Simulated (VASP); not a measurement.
# Fe (P6_3/mmc) in VASP: a series of runs

The runs below take Fe through single point, with BLYP.

Program: VASP 6.6.1. These are calculated values, not measurements. Logs are shortened: lines on timing, memory, paths and dates and some standing lists are left out, and cuts for length are marked.

## 1. The cell of the first run

The structure is hexagonal, space group P6_3/mmc (No. 194). The conventional cell has a = 2.485 Å, b = 2.485 Å, c = 7.988 Å, α = 90.00°, β = 90.00°, γ = 120.00°. Fe (site symmetry -3m) has 12 Fe at 2.46 to 2.48 Å within 3.2 Å. Fe (site symmetry -6m2) has 12 Fe at 2.46 to 2.48 Å within 3.2 Å.

This isn't the form of Fe at room conditions, which is bcc.

## 2. Single point, BLYP

Contents of INCAR:

```
  PREC = Accurate
  ENCUT = 520
  EDIFF = 1E-6
  ISMEAR = -1
  SIGMA = 0.1
  LREAL = F
  LASPH = T
  NELM = 100
  ALGO = Normal
  ISIF = 2
  LWAVE = F
  LCHARG = F
  GGA = B5
  ALDAX = 1.0
  AGGAX = 1.0
  AGGAC = 1.0
  ALDAC = 0.0
  NBANDS = 24
```

Contents of KPOINTS:

```
regular mesh
0
Gamma
  14 14 4
```

Contents of POSCAR:

```
Fe
1.0
    2.4845588063      0.0000000000      0.0000000000
   -1.2422794032      2.1516910434      0.0000000000
    0.0000000000      0.0000000000      7.9878117839
Fe
4
Direct
    0.0000000000      0.0000000000      0.0000000000
    0.0000000000      0.0000000000      0.5000000000
    0.3333333333      0.6666666667      0.2500000000
    0.6666666667      0.3333333333      0.7500000000
```

Potentials or basis: VASP PAW PBE potentials, release 64 (Fe).

The run is started by

```sh
$ cat potpaw_PBE.64/Fe/POTCAR > POTCAR
$ mpirun -np 1 vasp_std > vasp.out
```

OUTCAR:

```text
PREC = Accurate
   ENCUT = 520
   EDIFF = 1E-6
   ISMEAR = -1
   LREAL = F
   LASPH = T
   NELM = 100
   ISIF = 2
   GGA = B5

 ion  position               nearest neighbor table
   1  0.000  0.000  0.000-   3 2.46   4 2.46   3 2.46   4 2.46   4 2.46   3 2.46
   2  0.000  0.000  0.500-   3 2.46   4 2.46   3 2.46   4 2.46   4 2.46   3 2.46
   3  0.333  0.667  0.250-   1 2.46   2 2.46   1 2.46   2 2.46   1 2.46   2 2.46
   4  0.667  0.333  0.750-   1 2.46   2 2.46   1 2.46   2 2.46   1 2.46   2 2.46

  LATTYP: Found a hexagonal cell.
 ALAT       =     2.4845588063
 C/A-ratio  =     3.2149819773

  Lattice vectors:

 A1 = (   2.4845588063,   0.0000000000,   0.0000000000)
 A2 = (  -1.2422794032,   2.1516910434,   0.0000000000)
 A3 = (   0.0000000000,   0.0000000000,   7.9878117839)

Analysis of symmetry for initial positions (statically):
=====================================================================
 Subroutine PRICEL returns:
 Original cell was already a primitive cell.

 Routine SETGRP: Setting up the symmetry group for a
 hexagonal supercell.

 Subroutine GETGRP returns: Found 24 space group operations
 (whereof 12 operations were pure point group operations)
 out of a pool of 24 trial point group operations.

The static configuration has the point symmetry D_3d.
 The point group associated with its full space group is D_6h.

Analysis of symmetry for dynamics (positions and initial velocities):
=====================================================================
 Subroutine PRICEL returns:
 Original cell was already a primitive cell.

 Routine SETGRP: Setting up the symmetry group for a
 hexagonal supercell.

 Subroutine GETGRP returns: Found 24 space group operations
 (whereof 12 operations were pure point group operations)
 out of a pool of 24 trial point group operations.

The dynamic configuration has the point symmetry D_3d.
 The point group associated with its full space group is D_6h.

 Subroutine INISYM returns: Found 24 space group operations
 (whereof 12 operations are pure point group operations),
 and found     1 'primitive' translations

----------------------------------------------------------------------------------------

                                     Primitive cell

  volume of cell :      42.7029

  direct lattice vectors                    reciprocal lattice vectors
     2.484558806  0.000000000  0.000000000     0.402485945  0.232375369  0.000000000
    -1.242279403  2.151691043  0.000000000     0.000000000  0.464750738  0.000000000
     0.000000000  0.000000000  7.987811784     0.000000000  0.000000000  0.125190731

  length of vectors
     2.484558806  2.484558806  7.987811784     0.464750738  0.464750738  0.125190731

  position of ions in fractional coordinates (direct lattice)
     0.000000000  0.000000000  0.000000000
     0.000000000  0.000000000  0.500000000
     0.333333333  0.666666667  0.250000000
     0.666666667  0.333333333  0.750000000

  ion indices of the primitive-cell ions
   primitive index   ion index
                 1           1
                 2           2
                 3           3
                 4           4

----------------------------------------------------------------------------------------

 KPOINTS: regular mesh

Automatic generation of k-mesh.
 Grid dimensions read from file:
 generate k-points for:   14   14    4

 Generating k-lattice:

  Cartesian coordinates                     Fractional coordinates (reciprocal lattice)
     0.028748996  0.016598241  0.000000000     0.071428571  0.000000000  0.000000000
     0.000000000  0.033196481  0.000000000     0.000000000  0.071428571  0.000000000
     0.000000000  0.000000000  0.031297683     0.000000000  0.000000000  0.250000000

  Length of vectors
     0.033196481  0.033196481  0.031297683

  Shift w.r.t. Gamma in fractional coordinates (k-lattice)
     0.000000000  0.000000000  0.000000000

 Subroutine IBZKPT returns following result:
 ===========================================

 Found     72 irreducible k-points:

 Following reciprocal coordinates:
            Coordinates               Weight
  0.000000  0.000000  0.000000      1.000000
  0.071429  0.000000  0.000000      6.000000
  0.142857  0.000000  0.000000      6.000000
  0.214286 -0.000000  0.000000      6.000000
  0.285714  0.000000  0.000000      6.000000
  0.357143  0.000000  0.000000      6.000000
[... 16 lines left out ...]
  0.285714  0.285714  0.000000      6.000000
  0.357143  0.285714  0.000000      6.000000
 [... further k-points ...]
   k-points           NKPTS =     72   k-points in BZ     NKDIM =     72   number of bands    NBANDS=     24
   number of dos      NEDOS =    301   number of ions     NIONS =      4
   total plane-waves  NPLWV =  19440
   dimension x,y,z NGX =    18 NGY =   18 NGZ =   60
   dimension x,y,z NGXF=    36 NGYF=   36 NGZF=  120
   ions per type =               4
   NGX,Y,Z   is equivalent  to a cutoff of  12.04, 12.04, 12.49 a.u.
   NGXF,Y,Z  is equivalent  to a cutoff of  24.09, 24.09, 24.97 a.u.
 SYSTEM =  unknown system
   PREC   = accura    normal or accurate (medium, high low for compatibility)
   ISTART =      0    job   : 0-new  1-cont  2-samecut
   ICHARG =      2    charge: 1-file 2-atom 10-const
   ISPIN  =      1    spin polarized calculation?
   LNONCOLLINEAR =      F non collinear calculations
   LSORBIT =      F    spin-orbit coupling
   LASPH  =      T    aspherical Exc in radial PAW
   ENCUT  =  520.0 eV  38.22 Ry    6.18 a.u.   4.62  4.62 14.85*2*pi/ulx,y,z
   NELM   =    100;   NELMIN=  2; NELMDL= -5     # of ELM steps
   EDIFF  = 0.1E-05   stopping-criterion for ELM
   LREAL  =      F    real-space projection
   EDIFFG = 0.1E-04   stopping-criterion for IOM
   NSW    =      0    number of steps for IOM
   IBRION =     -1    ionic relax: 0-MD 1-quasi-New 2-CG
   NFREE  =      0    steps in history (QN), initial steepest desc. (CG)
   ISIF   =      2    stress and relaxation
   ISYM   =      2    0-nonsym 1-usesym 2-fastsym
   POTIM  = 0.5000    time-step for ionic-motion
   TEBEG  =    0.0;   TEEND  =   0.0 temperature during run
   PSTRESS=    0.0 pullay stress
   NELECT =      32.0000    total number of electrons
   NUPDOWN=      -1.0000    fix difference up-down
   EMIN   =  10.00;   EMAX   =-10.00  energy-range for DOS
   EFERMI =   0.00;   METHOD = LEGACY
   ISMEAR =    -1;   SIGMA  =   0.10  broadening in eV -4-tet -1-fermi 0-gaus
   EFERMI_NEDOS =   21; number of points for ismear=-14 and -15
   IALGO  =     38    algorithm
   IMIX   =      4    mixing-type and parameters
     AMIX     =   0.40;   BMIX     =  1.00
     AMIX_MAG =   1.60;   BMIX_MAG =  1.00
  volume/ion in A,a.u.               =      10.68        72.04
  Fermi-wavevector in a.u.,A,eV,Ry     =   1.486982  2.809989 30.084067  2.211117
  Thomas-Fermi vector in A             =   2.600200
   LORBIT       =      0    0 simple, 1 ext, 2 COOP (PROOUT), +10 PAW based schemes
   GGA     = B5    functional components
   LHFCALC =     F    Hartree Fock is set to
   AEXX    =    0.0000 exact exchange contribution
   IVDW    =     0    specifies the selected vdW correction
   LEPSILON=     F    determine dielectric tensor
   LRPA    =     F    only Hartree local field effects (RPA)
 non-spin polarized calculation
  energy-cutoff  :      520.00
  volume of cell :       42.70
 maximum number of plane-waves:      1172
   NGX =  9   NGY =  9   NGZ = 29

 number of electron      31.9999987 magnetization

 Free energy of the ion-electron system (eV)
  ---------------------------------------------------
  ext. energy  EPLUGINS =         0.00000000
  ---------------------------------------------------
  free energy    TOTEN  =       -28.13260184 eV

  energy without entropy =      -27.89177988  energy(sigma->0) =      -28.01219086

 E-fermi :   6.8640     XC(G=0): -12.8883

 val. band max:        6.8629828277   @ k =   0.1429   0.0714   0.2500
 cond. band min:       6.8683569648   @ k =   0.2143  -0.0000   0.2500
 fundamental gap:      0.0053741371
 Fermi energy:         6.8640133902

 k-point     1 :       0.0000    0.0000    0.0000
  band No.  band energies     occupation
      1      -1.5743      2.00000
      2       0.7333      2.00000
      3       0.7388      2.00000
      4       2.2762      2.00000
      5       4.8956      2.00000
      6       4.9026      2.00000
[... 16 lines left out ...]
     23       7.6956      0.00049
     24       7.6956      0.00049

 k-point     2 :       0.0714    0.0000    0.0000
  band No.  band energies     occupation
      1      -1.3893      2.00000
      2       0.8915      2.00000
      3       0.8964      2.00000
      4       2.4024      2.00000
      5       4.7334      2.00000
      6       4.8209      2.00000
[... 16 lines left out ...]
     23       7.7087      0.00043
     24       8.8324      0.00000

 k-point     3 :       0.1429    0.0000    0.0000
  band No.  band energies     occupation
      1      -0.8504      2.00000
      2       1.3293      2.00000
      3       1.3319      2.00000
      4       2.7398      2.00000
      5       4.4329      2.00000
      6       4.6262      2.00000
[... 16 lines left out ...]
     23       7.7444      0.00030
     24      10.2316      0.00000
[... 514 lines left out ...]
 k-point    23 :       0.2857    0.2857    0.0000
  band No.  band energies     occupation
      1       3.3094      2.00000
      2       3.3436      2.00000
      3       3.3665      2.00000
      4       3.5279      2.00000
      5       3.7082      2.00000
      6       3.8036      2.00000
[... 16 lines left out ...]
     23      12.3764      0.00000
     24      14.6848      0.00000

 k-point    24 :       0.3571    0.2857    0.0000
  band No.  band energies     occupation
      1       3.3005      2.00000
      2       3.4510      2.00000
      3       3.6123      2.00000
      4       3.6402      2.00000
      5       3.8210      2.00000
      6       3.8756      2.00000
[... 16 lines left out ...]
     23      13.5382      0.00000
     24      13.6430      0.00000

 [... further k-points ...]

------------------------ aborting loop because EDIFF is reached ----------------------------------------

  FORCE on cell =-STRESS in cart. coord.  units (eV):
  Direction    XX          YY          ZZ          XY          YZ          ZX
  --------------------------------------------------------------------------------------
  -------------------------------------------------------------------------------------
  Total        0.0339602      0.0339602      0.0136330     -0.0000000     -0.0000000     -0.0000000
  in kB        1.2741605      1.2741605      0.5115009     -0.0000000     -0.0000000     -0.0000000
  external PRESSURE =       1.0199406 kB  Pullay stress =       0.0000000 kB

 VOLUME and BASIS-vectors are now :
 -----------------------------------------------------------------------------
  energy-cutoff  :      520.00
  volume of cell :       42.70
      direct lattice vectors                 reciprocal lattice vectors
     2.484558806  0.000000000  0.000000000     0.402485945  0.232375369  0.000000000
    -1.242279403  2.151691043  0.000000000     0.000000000  0.464750738  0.000000000
     0.000000000  0.000000000  7.987811784     0.000000000  0.000000000  0.125190731

 POSITION                                       TOTAL-FORCE (eV/Angst)
 -----------------------------------------------------------------------------------
      0.00000      0.00000      0.00000        -0.000000      0.000000      0.000000
      0.00000      0.00000      3.99391        -0.000000      0.000000      0.000000
     -0.00000      1.43446      1.99695        -0.000000     -0.000000     -0.000000
      1.24228      0.71723      5.99086         0.000000      0.000000      0.000000
 -----------------------------------------------------------------------------------
    total drift:                                0.000000     -0.000000      0.000000

  FREE ENERGIE OF THE ION-ELECTRON SYSTEM (eV)
  ---------------------------------------------------
  free  energy   TOTEN  =       -28.1326018391 eV

  energy  without entropy=      -27.8917798787  energy(sigma->0) =      -28.01219086
```

It took 1.7 min on 1 thread of Intel Xeon 8259CL, shared host; peak memory 0.19 GiB.

What came out:

```
Free energy            : -28.1326 eV
Pressure               : 0.1 GPa
Band gap on the k mesh : zero (bands 16 and 17 overlap by 1.64 eV)
```

Caveat: the PAW data sets were made with another functional, which shifts forces and pressure a little; the run has no spin polarisation. Spin polarisation is off, so any magnetic state and its effect on volume and gap are missing.

## 3. Single point, BLYP (9.39 Å³/atom)

This run uses another cell than the first one, of 9.39 Å³/atom.

Contents of INCAR:

```
AGGAC    = 1.0          
AGGAX    = 1.0          
ALDAC    = 0.0          
ALDAX    = 1.0          
ALGO     = Normal         # electronic algorithm
EDIFF    = 1E-7           # SCF threshold, eV
ENCUT    = 520            # plane-wave cutoff, eV
GGA      = B5             # functional
ISIF     = 2              # what is computed and relaxed
ISMEAR   = -1             # smearing method
LASPH    = True           # aspherical terms in the spheres
LCHARG   = False          # write CHGCAR
LREAL    = False          # projectors in reciprocal space
LWAVE    = False          # write WAVECAR
NBANDS   = 24             # bands
NELM     = 100            # most SCF steps
PREC     = Accurate       # precision mode
SIGMA    = 0.1            # smearing width, eV
```

Contents of KPOINTS:

```
k-points
0
Gamma
  16 16 5
```

Contents of POSCAR:

```
Fe
1.0
    2.3809128801      0.0000000000      0.0000000000
   -1.1904564401      2.0619310384      0.0000000000
    0.0000000000      0.0000000000      7.6545919991
Fe
4
Direct
    0.0000000000      0.0000000000      0.0000000000
    0.0000000000      0.0000000000      0.5000000000
    0.3333333333      0.6666666667      0.2500000000
    0.6666666667      0.3333333333      0.7500000000
```

Potentials or basis: VASP PAW PBE potentials, release 64 (Fe).

The run is started by

```sh
$ cat potpaw_PBE.64/Fe/POTCAR > POTCAR
$ mpirun -np 1 vasp_std > vasp.out
```

It took 2.1 min on 1 thread of Intel Xeon 8259CL, shared host; peak memory 0.19 GiB.

The run converged. Its results:

```
Free energy            : -27.5148 eV
Pressure               : 43.4 GPa
Band gap on the k mesh : zero (bands 16 and 17 overlap by 2.04 eV)
```

Stress tensor (GPa, compression positive):
```
43.12  0.00  0.00
 0.00 43.12  0.00
 0.00  0.00 43.93
```

Levels at points of the mesh, in eV from the Fermi level:
| k point | band 13 | band 14 | band 15 | band 16 | band 17 | band 18 | band 19 | band 20 |
| --- | --- | --- | --- | --- | --- | --- | --- | --- |
| (0.00, 0.00, 0.00) | -1.59 | -1.51 | -1.51 | -0.55 | -0.55 | -0.04 | -0.04 | 0.38 |
| (0.50, 0.00, 0.00) | -0.63 | 1.02 | 1.03 | 1.12 | 1.12 | 1.16 | 1.25 | 1.30 |

Caveat: the cell stands under pressure; the PAW data sets were made with another functional, which shifts forces and pressure a little; the run has no spin polarisation.
